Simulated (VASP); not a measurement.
A run of VASP 6.6.1 is set up as follows.

The input INCAR:

```
ALGO = Normal
DIPOL = 0.5 0.5 0.340
EDIFF = 1E-6
ENCUT = 400
GGA = PE
GGA_COMPAT = F
IDIPOL = 3
ISIF = 2
ISMEAR = 0
IVDW = 12
LASPH = T
LCHARG = T
LDIPOL = T
LELF = T
LREAL = F
LVACPOTAV = T
LVHAR = T
LWAVE = F
NBANDS = 18
NELM = 120
NELMDL = -8
PREC = Accurate
SIGMA = 0.05
```

File KPOINTS:

```
k-points
0
Gamma
  6 6 1
```

POSCAR

```
InSbH2
1.0
    4.6453219063      0.0000000000      0.0000000000
   -2.3226609532      4.0229667796      0.0000000000
    0.0000000000      0.0000000000     18.7745581424
In Sb H
1 1 2
Direct
    0.3333333333      0.6666666667      0.2543100139
    0.6666666667      0.3333333333      0.2130542817
    0.0807861506      0.5403932509      0.4460588675
   -0.0807861506      0.4596067491      0.4460588675
```

Potentials or basis: VASP PAW PBE potentials, release 64 (In_d, Sb, H).

Command:

```bash
$ cat potpaw_PBE.64/In_d/POTCAR potpaw_PBE.64/Sb/POTCAR potpaw_PBE.64/H/POTCAR > POTCAR
$ mpirun -np 1 vasp_std > vasp.out
```

Task: Estimate the band gap on the k mesh.

Result: 0.74 eV.

Task: What does it give for the dispersion energy per atom?

Result: -0.079 eV.

Task: What does it give for the largest force?

Result: 4.879 eV/Å.

Forces in eV/Å, atoms in the order of the input:
```
In   0.001  0.001  0.016
Sb  -0.007 -0.004 -0.013
H    4.226  2.440  0.014
H   -4.220 -2.436 -0.017
```

Caveat: spin-orbit coupling is left out, which moves the levels of the heavy elements.

The PBE+D3(BJ) single point behind this (4 atoms in its input) took 1.7 min of wall time on one MPI rank of Intel Xeon 8481C. The host was shared with other jobs, which can slow a run.
